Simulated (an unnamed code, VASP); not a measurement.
## Two plane-wave programs on Ta2Bi2O

```
Ta Bi O
1.0
     3.43603    0.00000    0.00000
    -1.71801    2.97569    0.00000
     0.00000    0.00000   10.94312
Ta Bi O
2 2 1
Direct
  0.33333 0.66667 0.40947
  0.66667 0.33333 0.59053
  0.00000 0.00000 0.19053
  0.00000 0.00000 0.80947
  0.00000 0.00000 0.50000
```

Alike in both runs: functional PBE; k mesh 12 × 12 × 4; occupations gaussian, width 0.1 eV; no spin polarisation.

The unnamed code relaxed the structure, and its values are those at the end. VASP's run is a single point on that final structure, the one shown.

```csv
,VASP,unnamed code
version,VASP 6.6.1,unnamed code
potentials or method,"VASP PAW PBE potentials, release 64 (Ta_pv, Bi_d, O)","scalar-relativistic, plane waves, PAW"
plane-wave cutoff (eV),520,420
valence electrons in the cell,58,62
```

```tsv
	VASP	unnamed code	unnamed code less VASP
gap on the k mesh at the Fermi level (eV)	none	none	-
pressure (GPa)	0.2	0.0	-0.15
rms of the force components (eV/Å)	0.013	0.001	-0.0119
```

A gap of «none» marks a metal or a gap that the smearing closes. The functional is the same, so the differences come from potentials, cutoffs and numerics. VASP's potentials hold 58 valence electrons a cell and the unnamed code's 62, so a difference there can come from the potentials and not from the codes.

Neither program's run includes spin-orbit coupling.

Time and hardware:

|  | unnamed code | VASP |
| --- | --- | --- |
| wall time | 125 s | not given |
| run on | 1 thread | 1 core |
| processor | Intel Xeon at 2.7 GHz | Intel Xeon Platinum 8488C (Sapphire Rapids) |
| launch command | `dft run input.yaml --threads 1 --pin off --max-ram 2560MiB --backend cpu --events-out ev --progress --plain --runs-dir out` | `mpirun -np 1 vasp_std > vasp.out` |

Each time is that of a single run on a shared host, so it is rough. The unnamed code's time covers its whole relaxation, of 8 steps. The unnamed code was a development build.
